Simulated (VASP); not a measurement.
# Be2Au (Fm-3m) in VASP: single point with PBE

Aim: the single point of Be2Au with PBE.

All numbers are computed with VASP 6.6.1; they aren't measurements. Logs are shortened: lines on timing, memory, paths and dates and some standing lists are left out, and cuts for length are marked.

## 1. The cell of the first run

Symmetry: Fm-3m, No. 225, cubic system. The conventional cell has a = 5.140 Å, b = 5.140 Å, c = 5.140 Å, α = 90.00°, β = 90.00°, γ = 90.00°. Au (site symmetry m-3m) has 8 Be at 2.23 Å within 2.9 Å. Within 2.9 Å of Be (site symmetry -43m) lie 4 Au at 2.23 Å and 6 Be at 2.57 Å.

## 2. Single point, PBE

The input, INCAR:

```
  PREC = Accurate
  ENCUT = 600
  EDIFF = 1E-6
  ISMEAR = -1
  SIGMA = 0.1
  LREAL = F
  LASPH = T
  NELM = 120
  ALGO = Normal
  ISIF = 2
  LWAVE = F
  LCHARG = F
  GGA = PE
  NBANDS = 14
  GGA_COMPAT = F
```

The input, KPOINTS:

```
regular mesh
0
Gamma
  11 11 11
```

The input, POSCAR:

```
Be2Au
1.0
    0.0000000000      2.5698390000      2.5698390000
    2.5698390000      0.0000000000      2.5698390000
    2.5698390000      2.5698390000      0.0000000000
Au Be
1 2
Direct
    0.0000000000      0.0000000000      0.0000000000
    0.2500000000      0.2500000000      0.2500000000
    0.7500000000      0.7500000000      0.7500000000
```

Potentials or basis: VASP PAW PBE potentials, release 64 (Au, Be).

Launch:

```bash
$ cat potpaw_PBE.64/Au/POTCAR potpaw_PBE.64/Be/POTCAR > POTCAR
$ mpirun -np 1 vasp_std > vasp.out
```

OUTCAR:

```text
PREC = Accurate
   ENCUT = 600
   EDIFF = 1E-6
   ISMEAR = -1
   LREAL = F
   LASPH = T
   NELM = 120
   ISIF = 2
   GGA = PE

 ion  position               nearest neighbor table
   1  0.000  0.000  0.000-   3 2.23   3 2.23   3 2.23   2 2.23   3 2.23   2 2.23   2 2.23   2 2.23

   2  0.250  0.250  0.250-   1 2.23   1 2.23   1 2.23   1 2.23
   3  0.750  0.750  0.750-   1 2.23   1 2.23   1 2.23   1 2.23

  LATTYP: Found a face centered cubic cell.
 ALAT       =     5.1396780000

  Lattice vectors:

 A1 = (   0.0000000000,   2.5698390000,   2.5698390000)
 A2 = (   2.5698390000,   0.0000000000,   2.5698390000)
 A3 = (   2.5698390000,   2.5698390000,   0.0000000000)

Analysis of symmetry for initial positions (statically):
=====================================================================
 Subroutine PRICEL returns:
 Original cell was already a primitive cell.

 Routine SETGRP: Setting up the symmetry group for a
 face centered cubic supercell.

 Subroutine GETGRP returns: Found 48 space group operations
 (whereof 48 operations were pure point group operations)
 out of a pool of 48 trial point group operations.

The static configuration has the point symmetry O_h .

Analysis of symmetry for dynamics (positions and initial velocities):
=====================================================================
 Subroutine PRICEL returns:
 Original cell was already a primitive cell.

 Routine SETGRP: Setting up the symmetry group for a
 face centered cubic supercell.

 Subroutine GETGRP returns: Found 48 space group operations
 (whereof 48 operations were pure point group operations)
 out of a pool of 48 trial point group operations.

The dynamic configuration has the point symmetry O_h .

 Subroutine INISYM returns: Found 48 space group operations
 (whereof 48 operations are pure point group operations),
 and found     1 'primitive' translations

----------------------------------------------------------------------------------------

                                     Primitive cell

  volume of cell :      33.9428

  direct lattice vectors                    reciprocal lattice vectors
     0.000000000  2.569839000  2.569839000    -0.194564718  0.194564718  0.194564718
     2.569839000  0.000000000  2.569839000     0.194564718 -0.194564718  0.194564718
     2.569839000  2.569839000  0.000000000     0.194564718  0.194564718 -0.194564718

  length of vectors
[... 93 lines left out ...]
   TEBEG  =    0.0;   TEEND  =   0.0 temperature during run
   PSTRESS=    0.0 pullay stress
   NELECT =      15.0000    total number of electrons
   NUPDOWN=      -1.0000    fix difference up-down
   EMIN   =  10.00;   EMAX   =-10.00  energy-range for DOS
   EFERMI =   0.00;   METHOD = LEGACY
   ISMEAR =    -1;   SIGMA  =   0.10  broadening in eV -4-tet -1-fermi 0-gaus
   EFERMI_NEDOS =   21; number of points for ismear=-14 and -15
   IALGO  =     38    algorithm
   IMIX   =      4    mixing-type and parameters
     AMIX     =   0.40;   BMIX     =  1.00
     AMIX_MAG =   1.60;   BMIX_MAG =  1.00
  volume/ion in A,a.u.               =      11.31        76.35
  Fermi-wavevector in a.u.,A,eV,Ry     =   1.246970  2.356432 21.156164  1.554934
  Thomas-Fermi vector in A             =   2.381123
   LORBIT       =      0    0 simple, 1 ext, 2 COOP (PROOUT), +10 PAW based schemes
   GGA     = PE    functional components
   LHFCALC =     F    Hartree Fock is set to
   AEXX    =    0.0000 exact exchange contribution
   IVDW    =     0    specifies the selected vdW correction
   LEPSILON=     F    determine dielectric tensor
   LRPA    =     F    only Hartree local field effects (RPA)
 non-spin polarized calculation
  energy-cutoff  :      600.00
  volume of cell :       33.94
 maximum number of plane-waves:      1147
 NGX is ok and might be reduce to    30

 number of electron      15.0000001 magnetization

 Free energy of the ion-electron system (eV)
  ---------------------------------------------------
  ext. energy  EPLUGINS =         0.00000000
  ---------------------------------------------------
  free energy    TOTEN  =        -9.87602540 eV

  energy without entropy =       -9.84184410  energy(sigma->0) =       -9.85893475

 E-fermi :   8.2148     XC(G=0): -11.3955

 val. band max:        8.1761153342   @ k =  -0.3636   0.3636   0.0909
 cond. band min:       8.2666894485   @ k =  -0.1818   0.1818   0.0000
 fundamental gap:      0.0905741143
 Fermi energy:         8.2148433387

 k-point     1 :       0.0000    0.0000    0.0000
  band No.  band energies     occupation
      1      -2.5146      2.00000
      2       0.7406      2.00000
      3       0.7406      2.00000
      4       0.7406      2.00000
      5       2.4861      2.00000
      6       2.4861      2.00000
      7      15.3979      0.00000
      8      15.3979      0.00000
      9      15.3979      0.00000
     10      15.5231      0.00000
     11      15.5231      0.00000
     12      15.5231      0.00000
     13      16.1157      0.00000
     14      16.1979      0.00000
[... 377 lines left out ...]
      1      -1.1550      2.00000
      2       0.8091      2.00000
      3       1.1293      2.00000
      4       1.2444      2.00000
      5       2.1977      2.00000
      6       2.7116      2.00000
      7       8.2667      0.74642
      8       9.7101      0.00000
      9      12.4374      0.00000
     10      14.9546      0.00000
     11      15.6354      0.00000
     12      16.5963      0.00000
     13      18.0780      0.00000
     14      18.6728      0.00000

 [... further k-points ...]

------------------------ aborting loop because EDIFF is reached ----------------------------------------

  FORCE on cell =-STRESS in cart. coord.  units (eV):
  Direction    XX          YY          ZZ          XY          YZ          ZX
  --------------------------------------------------------------------------------------
  -------------------------------------------------------------------------------------
  Total        6.5509285      6.5509285      6.5509285      0.0000000     -0.0000000     -0.0000000
  in kB      309.2186647    309.2186647    309.2186647      0.0000000     -0.0000000     -0.0000000
  external PRESSURE =     309.2186647 kB  Pullay stress =       0.0000000 kB

 VOLUME and BASIS-vectors are now :
 -----------------------------------------------------------------------------
  energy-cutoff  :      600.00
  volume of cell :       33.94
      direct lattice vectors                 reciprocal lattice vectors
     0.000000000  2.569839000  2.569839000    -0.194564718  0.194564718  0.194564718
     2.569839000  0.000000000  2.569839000     0.194564718 -0.194564718  0.194564718
     2.569839000  2.569839000  0.000000000     0.194564718  0.194564718 -0.194564718

 POSITION                                       TOTAL-FORCE (eV/Angst)
 -----------------------------------------------------------------------------------
      0.00000      0.00000      0.00000        -0.000000     -0.000000      0.000000
      1.28492      1.28492      1.28492         0.000000      0.000000      0.000000
      3.85476      3.85476      3.85476        -0.000000     -0.000000     -0.000000
 -----------------------------------------------------------------------------------
    total drift:                                0.000000     -0.000000     -0.000000

  FREE ENERGIE OF THE ION-ELECTRON SYSTEM (eV)
  ---------------------------------------------------
  free  energy   TOTEN  =        -9.8760254039 eV

  energy  without entropy=       -9.8418441029  energy(sigma->0) =       -9.85893475
```

OSZICAR:

```text
N       E                     dE             d eps       ncg     rms          rms(c)
DAV:   1     0.642708218956E+02    0.64271E+02   -0.73750E+03  1592   0.104E+03
DAV:   2    -0.104887816050E+02   -0.74760E+02   -0.68835E+02  1922   0.218E+02
DAV:   3    -0.119641115223E+02   -0.14753E+01   -0.14665E+01  2000   0.310E+01
DAV:   4    -0.119740619666E+02   -0.99504E-02   -0.99486E-02  1752   0.287E+00
DAV:   5    -0.119742129139E+02   -0.15095E-03   -0.15095E-03  1994   0.356E-01    0.118E+01
DAV:   6    -0.997495486061E+01    0.19993E+01   -0.67022E+00  1700   0.269E+01    0.340E+00
DAV:   7    -0.991039932194E+01    0.64556E-01   -0.26387E-01  1802   0.496E+00    0.163E+00
DAV:   8    -0.987821311846E+01    0.32186E-01   -0.74051E-03  2004   0.725E-01    0.393E-01
DAV:   9    -0.987602461248E+01    0.21885E-02   -0.12472E-03  1772   0.369E-01    0.710E-02
DAV:  10    -0.987603994603E+01   -0.15334E-04   -0.71546E-05  1922   0.697E-02    0.357E-02
DAV:  11    -0.987602542048E+01    0.14526E-04   -0.67165E-06  1826   0.234E-02    0.248E-03
DAV:  12    -0.987602540394E+01    0.16542E-07   -0.46301E-07  1336   0.518E-03
   1 F= -.98760254E+01 E0= -.98589348E+01  d E =-.341813E-01
```

Run time: 64 s. Hardware: 1 thread of Intel Xeon 8481C, shared host; peak memory 0.19 GiB.

What came out:

- Free energy: -9.8760 eV
- Pressure: 30.9 GPa
- Band gap on the k mesh: zero (an odd number of electrons rules out a gap without spin polarisation)

Levels at points of the mesh, in eV from the Fermi level:
| k point | band 4 | band 5 | band 6 | band 7 | band 8 | band 9 | band 10 | band 11 |
| --- | --- | --- | --- | --- | --- | --- | --- | --- |
| (0.00, 0.00, 0.00) | -7.47 | -5.73 | -5.73 | 7.18 | 7.18 | 7.18 | 7.31 | 7.31 |

Caveat: the cell stands under pressure; spin-orbit coupling is left out, which moves the levels of the heavy elements.

The gap in the log of VASP goes by the Fermi energy; the results here count the filled bands.